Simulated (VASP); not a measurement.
# N (P6_3/mmc) in VASP: a series of runs

Aim: see how the results for N move with the level of theory and the settings. Levels: PBEsol, r2SCAN. Tasks: single point.

Program: VASP 6.6.1. These are calculated values, not measurements. Logs are shortened: lines on timing, memory, paths and dates and some standing lists are left out, and cuts for length are marked.

## (1) The cell of the first run

It takes space group P6_3/mmc (No. 194, hexagonal). Conventional cell: a = 2.519 Å, b = 2.519 Å, c = 2.446 Å, α = 90.00°, β = 90.00°, γ = 120.00°. Within 2.6 Å of N (site symmetry -6m2) lie 14 N at 1.90 to 2.52 Å.

## (2) Single point, PBEsol

Input file INCAR:

```
SYSTEM = N
  ALGO = Normal
  EDIFF = 1E-6
  ENCUT = 600
  GGA = PS
  GGA_COMPAT = .FALSE.
  ISIF = 2
  ISMEAR = -1
  LASPH = .TRUE.
  LCHARG = .FALSE.
  LREAL = .FALSE.
  LWAVE = .FALSE.
  NBANDS = 12
  NELM = 120
  PREC = Accurate
  SIGMA = 0.05
```

Input file KPOINTS:

```
k-points
0
G
  6 6 6
  0 0 0
```

Input file POSCAR:

```
N
1.0
    2.5194737900      0.0000000000      0.0000000000
   -1.2597368900      2.1819283100      0.0000000000
    0.0000000000      0.0000000000      2.4460020000
N
2
Direct
    0.6666666667      0.3333333333      0.2500000000
    0.3333333333      0.6666666667      0.7500000000
```

Potentials or basis: VASP PAW PBE potentials, release 64 (N).

Run with:

```console
cat potpaw_PBE.64/N/POTCAR > POTCAR
mpirun -np 1 vasp_std > vasp.out
```

OUTCAR:

```text
SYSTEM = N
   EDIFF = 1E-6
   ENCUT = 600
   GGA = PS
   ISIF = 2
   ISMEAR = -1
   LASPH = .TRUE.
   LREAL = .FALSE.
   NELM = 120
   PREC = Accurate

 ion  position               nearest neighbor table
   1  0.667  0.333  0.250-
   2  0.333  0.667  0.750-

  LATTYP: Found a hexagonal cell.
 ALAT       =     2.5194737900
 C/A-ratio  =     0.9708384385

  Lattice vectors:

 A1 = (   2.5194737900,   0.0000000000,   0.0000000000)
 A2 = (  -1.2597368900,   2.1819283100,   0.0000000000)
 A3 = (   0.0000000000,   0.0000000000,   2.4460020000)

Analysis of symmetry for initial positions (statically):
=====================================================================
 Subroutine PRICEL returns:
 Original cell was already a primitive cell.

 Routine SETGRP: Setting up the symmetry group for a
 hexagonal supercell.

 Subroutine GETGRP returns: Found 24 space group operations
 (whereof 12 operations were pure point group operations)
 out of a pool of 24 trial point group operations.

The static configuration has the point symmetry D_3d.
 The point group associated with its full space group is D_6h.

Analysis of symmetry for dynamics (positions and initial velocities):
=====================================================================
 Subroutine PRICEL returns:
 Original cell was already a primitive cell.

 Routine SETGRP: Setting up the symmetry group for a
 hexagonal supercell.

 Subroutine GETGRP returns: Found 24 space group operations
 (whereof 12 operations were pure point group operations)
 out of a pool of 24 trial point group operations.

The dynamic configuration has the point symmetry D_3d.
 The point group associated with its full space group is D_6h.

 Subroutine INISYM returns: Found 24 space group operations
 (whereof 12 operations are pure point group operations),
 and found     1 'primitive' translations

----------------------------------------------------------------------------------------

                                     Primitive cell

  volume of cell :      13.4464

  direct lattice vectors                    reciprocal lattice vectors
     2.519473790  0.000000000  0.000000000     0.396908277  0.229155099  0.000000000
    -1.259736890  2.181928310  0.000000000     0.000000000  0.458310200  0.000000000
     0.000000000  0.000000000  2.446002000     0.000000000  0.000000000  0.408830410

  length of vectors
     2.519473790  2.519473791  2.446002000     0.458310200  0.458310200  0.408830410

  position of ions in fractional coordinates (direct lattice)
     0.666666667  0.333333333  0.250000000
     0.333333333  0.666666667  0.750000000

  ion indices of the primitive-cell ions
   primitive index   ion index
                 1           1
                 2           2

----------------------------------------------------------------------------------------

 KPOINTS: k-points

Automatic generation of k-mesh.
 Grid dimensions read from file:
 generate k-points for:    6    6    6

 Generating k-lattice:

  Cartesian coordinates                     Fractional coordinates (reciprocal lattice)
     0.066151379  0.038192517  0.000000000     0.166666667 -0.000000000  0.000000000
     0.000000000  0.076385033  0.000000000     0.000000000  0.166666667  0.000000000
     0.000000000  0.000000000  0.068138402     0.000000000  0.000000000  0.166666667

  Length of vectors
     0.076385033  0.076385033  0.068138402

  Shift w.r.t. Gamma in fractional coordinates (k-lattice)
     0.000000000  0.000000000  0.000000000

 Subroutine IBZKPT returns following result:
 ===========================================

 Found     28 irreducible k-points:

 Following reciprocal coordinates:
            Coordinates               Weight
  0.000000  0.000000  0.000000      1.000000
  0.166667  0.000000  0.000000      6.000000
  0.333333  0.000000  0.000000      6.000000
  0.500000  0.000000  0.000000      3.000000
  0.166667  0.166667  0.000000      6.000000
  0.333333  0.166667  0.000000     12.000000
[... 16 lines left out ...]
  0.166667  0.000000  0.500000      6.000000
  0.333333  0.000000  0.500000      6.000000
 [... further k-points ...]
   k-points           NKPTS =     28   k-points in BZ     NKDIM =     28   number of bands    NBANDS=     12
   number of dos      NEDOS =    301   number of ions     NIONS =      2
   total plane-waves  NPLWV =   8000
   dimension x,y,z NGX =    20 NGY =   20 NGZ =   20
   dimension x,y,z NGXF=    40 NGYF=   40 NGZF=   40
   ions per type =               2
   NGX,Y,Z   is equivalent  to a cutoff of  13.20, 13.20, 13.59 a.u.
   NGXF,Y,Z  is equivalent  to a cutoff of  26.39, 26.39, 27.19 a.u.
 SYSTEM =  N
   PREC   = accura    normal or accurate (medium, high low for compatibility)
   ISTART =      0    job   : 0-new  1-cont  2-samecut
   ICHARG =      2    charge: 1-file 2-atom 10-const
   ISPIN  =      1    spin polarized calculation?
   LNONCOLLINEAR =      F non collinear calculations
   LSORBIT =      F    spin-orbit coupling
   LASPH  =      T    aspherical Exc in radial PAW
   ENCUT  =  600.0 eV  44.10 Ry    6.64 a.u.   5.03  5.03  4.89*2*pi/ulx,y,z
   NELM   =    120;   NELMIN=  2; NELMDL= -5     # of ELM steps
   EDIFF  = 0.1E-05   stopping-criterion for ELM
   LREAL  =      F    real-space projection
   EDIFFG = 0.1E-04   stopping-criterion for IOM
   NSW    =      0    number of steps for IOM
   IBRION =     -1    ionic relax: 0-MD 1-quasi-New 2-CG
   NFREE  =      0    steps in history (QN), initial steepest desc. (CG)
   ISIF   =      2    stress and relaxation
   ISYM   =      2    0-nonsym 1-usesym 2-fastsym
   POTIM  = 0.5000    time-step for ionic-motion
   TEBEG  =    0.0;   TEEND  =   0.0 temperature during run
   PSTRESS=    0.0 pullay stress
   NELECT =      10.0000    total number of electrons
   NUPDOWN=      -1.0000    fix difference up-down
   EMIN   =  10.00;   EMAX   =-10.00  energy-range for DOS
   EFERMI =   0.00;   METHOD = LEGACY
   ISMEAR =    -1;   SIGMA  =   0.05  broadening in eV -4-tet -1-fermi 0-gaus
   EFERMI_NEDOS =   21; number of points for ismear=-14 and -15
   IALGO  =     38    algorithm
   IMIX   =      4    mixing-type and parameters
     AMIX     =   0.40;   BMIX     =  1.00
     AMIX_MAG =   1.60;   BMIX_MAG =  1.00
  volume/ion in A,a.u.               =       6.72        45.37
  Fermi-wavevector in a.u.,A,eV,Ry     =   1.483221  2.802881 29.932052  2.199944
  Thomas-Fermi vector in A             =   2.596909
   LORBIT       =      0    0 simple, 1 ext, 2 COOP (PROOUT), +10 PAW based schemes
   GGA     = PS    functional components
   LHFCALC =     F    Hartree Fock is set to
   AEXX    =    0.0000 exact exchange contribution
   IVDW    =     0    specifies the selected vdW correction
   LEPSILON=     F    determine dielectric tensor
   LRPA    =     F    only Hartree local field effects (RPA)
 non-spin polarized calculation
  energy-cutoff  :      600.00
  volume of cell :       13.45
 maximum number of plane-waves:       456
 NGX is ok and might be reduce to    20

 number of electron      10.0000000 magnetization

 Free energy of the ion-electron system (eV)
  ---------------------------------------------------
  ext. energy  EPLUGINS =         0.00000000
  ---------------------------------------------------
  free energy    TOTEN  =       -10.47823074 eV

  energy without entropy =      -10.47154781  energy(sigma->0) =      -10.47488927

 E-fermi :   6.9331     XC(G=0): -13.2684

 val. band max:        6.9069857332   @ k =   0.1667   0.0000   0.3333
 cond. band min:       7.0987444612   @ k =   0.3333   0.3333   0.0000
 fundamental gap:      0.1917587280
 Fermi energy:         6.9331301317

 k-point     1 :       0.0000    0.0000    0.0000
  band No.  band energies     occupation
      1     -15.0900      2.00000
      2       1.4017      2.00000
      3       2.1777      2.00000
      4       4.6473      2.00000
      5       4.6473      2.00000
      6       9.8348      0.00000
      7       9.8348      0.00000
      8      13.1720      0.00000
      9      21.3020      0.00000
     10      24.8007      0.00000
     11      32.1840      0.00000
     12      32.1840      0.00000

 k-point     2 :       0.1667    0.0000    0.0000
  band No.  band energies     occupation
      1     -14.4213      2.00000
      2      -0.5838      2.00000
      3       2.7190      2.00000
      4       3.7500      2.00000
      5       4.7872      2.00000
      6       9.6215      0.00000
      7      10.6858      0.00000
      8      12.3267      0.00000
      9      22.6306      0.00000
     10      24.3966      0.00000
     11      33.3120      0.00000
     12      33.3796      0.00000

 k-point     3 :       0.3333    0.0000    0.0000
  band No.  band energies     occupation
      1     -12.5023      2.00000
      2      -4.5657      2.00000
      3       2.4843      2.00000
      4       4.1882      2.00000
      5       4.8259      2.00000
      6       9.5684      0.00000
      7      10.2848      0.00000
      8      11.7638      0.00000
      9      21.4864      0.00000
     10      27.5575      0.00000
     11      34.3346      0.00000
     12      35.0824      0.00000

 k-point     4 :       0.5000    0.0000    0.0000
  band No.  band energies     occupation
      1     -10.4352      2.00000
      2      -7.4991      2.00000
      3       1.9827      2.00000
      4       4.7675      2.00000
      5       5.4860      2.00000
      6       8.7143      0.00000
      7       9.7419      0.00000
      8      12.1290      0.00000
      9      20.3897      0.00000
     10      30.8651      0.00000
     11      32.9248      0.00000
     12      34.4219      0.00000

 k-point     5 :       0.1667    0.1667    0.0000
  band No.  band energies     occupation
      1     -13.1197      2.00000
      2      -3.1662      2.00000
      3       1.5643      2.00000
      4       3.7389      2.00000
      5       5.7936      2.00000
      6       9.7233      0.00000
      7      10.8901      0.00000
      8      11.2727      0.00000
      9      23.3454      0.00000
     10      24.7242      0.00000
     11      34.1562      0.00000
     12      34.7036      0.00000
[... 228 lines left out ...]
      1      -6.6596      2.00000
      2      -6.6596      2.00000
      3       0.3307      2.00000
      4       0.4526      2.00000
      5       0.4526      2.00000
      6       6.5233      1.99945
      7      12.5304      0.00000
      8      12.5304      0.00000
      9      25.4516      0.00000
     10      29.2492      0.00000
     11      35.3503      0.00000
     12      35.3503      0.00000

 k-point    22 :       0.0000    0.0000    0.5000
  band No.  band energies     occupation
      1     -10.1339      2.00000
      2     -10.1339      2.00000
      3       7.5992      0.00000
      4       7.5992      0.00000
      5       7.5992      0.00000
      6       7.5992      0.00000
      7       9.1065      0.00000
      8       9.1065      0.00000
      9      28.4308      0.00000
     10      28.4308      0.00000
     11      30.3270      0.00000
     12      30.3270      0.00000

 k-point    23 :       0.1667    0.0000    0.5000
  band No.  band energies     occupation
      1      -9.5147      2.00000
      2      -9.5147      2.00000
      3       4.6590      2.00000
      4       4.6590      2.00000
      5       7.2191      0.00654
      6       7.2191      0.00654
      7      10.6068      0.00000
      8      10.6068      0.00000
      9      26.3023      0.00000
     10      26.3023      0.00000
     11      32.0302      0.00000
     12      32.0302      0.00000

 k-point    24 :       0.3333    0.0000    0.5000
  band No.  band energies     occupation
      1      -7.8039      2.00000
      2      -7.8039      2.00000
      3       0.7074      2.00000
      4       0.7074      2.00000
      5       6.5334      1.99933
      6       6.5334      1.99933
      7      11.0726      0.00000
      8      11.0726      0.00000
      9      25.8470      0.00000
     10      25.8470      0.00000
     11      36.3044      0.00000
     12      36.3044      0.00000

 [... further k-points ...]

------------------------ aborting loop because EDIFF is reached ----------------------------------------

  FORCE on cell =-STRESS in cart. coord.  units (eV):
  Direction    XX          YY          ZZ          XY          YZ          ZX
  --------------------------------------------------------------------------------------
  -------------------------------------------------------------------------------------
  Total        0.3554145      0.3554145     -0.3256767      0.0000000      0.0000000      0.0000000
  in kB       42.3485549     42.3485551    -38.8052205      0.0000001      0.0000000      0.0000000
  external PRESSURE =      15.2972965 kB  Pullay stress =       0.0000000 kB

 VOLUME and BASIS-vectors are now :
 -----------------------------------------------------------------------------
  energy-cutoff  :      600.00
  volume of cell :       13.45
      direct lattice vectors                 reciprocal lattice vectors
     2.519473790  0.000000000  0.000000000     0.396908277  0.229155099  0.000000000
    -1.259736890  2.181928310  0.000000000     0.000000000  0.458310200  0.000000000
     0.000000000  0.000000000  2.446002000     0.000000000  0.000000000  0.408830410

 POSITION                                       TOTAL-FORCE (eV/Angst)
 -----------------------------------------------------------------------------------
      1.25974      0.72731      0.61150         0.000000      0.000000     -0.000000
      0.00000      1.45462      1.83450        -0.000000     -0.000000      0.000000
 -----------------------------------------------------------------------------------
    total drift:                               -0.000000      0.000000      0.000000

  FREE ENERGIE OF THE ION-ELECTRON SYSTEM (eV)
  ---------------------------------------------------
  free  energy   TOTEN  =       -10.4782307352 eV

  energy  without entropy=      -10.4715478057  energy(sigma->0) =      -10.47488927
```

Wall time 3.5 s (1 thread of Intel Xeon Platinum 8375C at 2.90GHz (Ice Lake), shared host); peak memory 0.11 GiB.

What came out:

| Quantity | Value |
| --- | --- |
| Free energy | -10.4782 eV |
| Pressure | 1.5 GPa |
| Band gap on the k mesh | zero (bands 5 and 6 overlap by 4.81 eV) |

Stress tensor (GPa, compression positive):
```
 4.23  0.00  0.00
 0.00  4.23  0.00
 0.00  0.00 -3.88
```

Levels at points of the mesh, in eV from the Fermi level:
```
           k point  band 3  band 4  band 5  band 6  band 7  band 8
(0.00, 0.00, 0.00)   -4.76   -2.29   -2.29    2.90    2.90    6.24
(0.50, 0.00, 0.00)   -4.95   -2.17   -1.45    1.78    2.81    5.20
(0.00, 0.00, 0.50)    0.67    0.67    0.67    0.67    2.17    2.17
(0.50, 0.00, 0.50)   -8.61   -8.61   -0.71   -0.71    4.08    4.08
```

Caveat: the k points lie up to 0.48 Å⁻¹ apart, too coarse for converged energies and pressures of a metal; the PAW data sets were made with another functional, which shifts forces and pressure a little.

(Part 1 of 2 ends here.)

The gap in the log of VASP goes by the Fermi energy; the results here count the filled bands.